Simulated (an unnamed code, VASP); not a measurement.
## BaBe3H6 in VASP and in the unnamed code

```
Ba Be H
1.0
     8.23731    0.00000    0.00000
     0.00000    4.20058    0.00000
     0.00000    0.00000    5.75284
Ba Be H
2 6 12
Direct
  0.75000 0.00000 0.03396
  0.25000 0.00000 0.96604
  0.45507 0.50000 0.27394
  0.54493 0.50000 0.72606
  0.95507 0.50000 0.72606
  0.04493 0.50000 0.27394
  0.00000 0.00000 0.50000
  0.50000 0.00000 0.50000
  0.50000 0.50000 0.00000
  0.25000 0.50000 0.24980
  0.57150 0.25059 0.34218
  0.57150 0.74941 0.34218
  0.75000 0.50000 0.75020
  0.42850 0.25059 0.65782
  0.42850 0.74941 0.65782
  0.00000 0.50000 0.00000
  0.07150 0.25059 0.65782
  0.07150 0.74941 0.65782
  0.92850 0.25059 0.34218
  0.92850 0.74941 0.34218
```

Alike in both runs: functional PBE; k mesh 6 × 10 × 8; occupations gaussian, width 0.1 eV; no spin polarisation.

The unnamed code relaxed the structure, and its values are those at the end. VASP's run is a single point on that final structure, the one shown.

```csv
,VASP,unnamed code
version,VASP 6.6.1,unnamed code
potentials or method,"VASP PAW PBE potentials, release 64 (Ba_sv, Be, H)","scalar-relativistic, plane waves, PAW"
plane-wave cutoff (eV),520,420
valence electrons in the cell,44,44
```

```csv
,VASP,unnamed code,unnamed code less VASP
gap on the k mesh at the Fermi level (eV),none,none,-
pressure (GPa),0.4,0.0,-0.41
rms of the force components (eV/Å),0.015,0.002,-0.0128
```

A gap of «none» marks a metal or a gap that the smearing closes.

Spin-orbit coupling is off throughout.

Run times:

- unnamed code: 6.8 min of wall time on 1 thread of an Arm Neoverse V1, started by `dft run input.yaml --threads 1 --pin off --max-ram 2560MiB --backend cpu --events-out ev --progress --plain --runs-dir out`.

Each time is that of a single run on a host shared with other jobs, which can slow it. The unnamed code's time covers its whole relaxation, of 6 steps. The unnamed code was a development build.
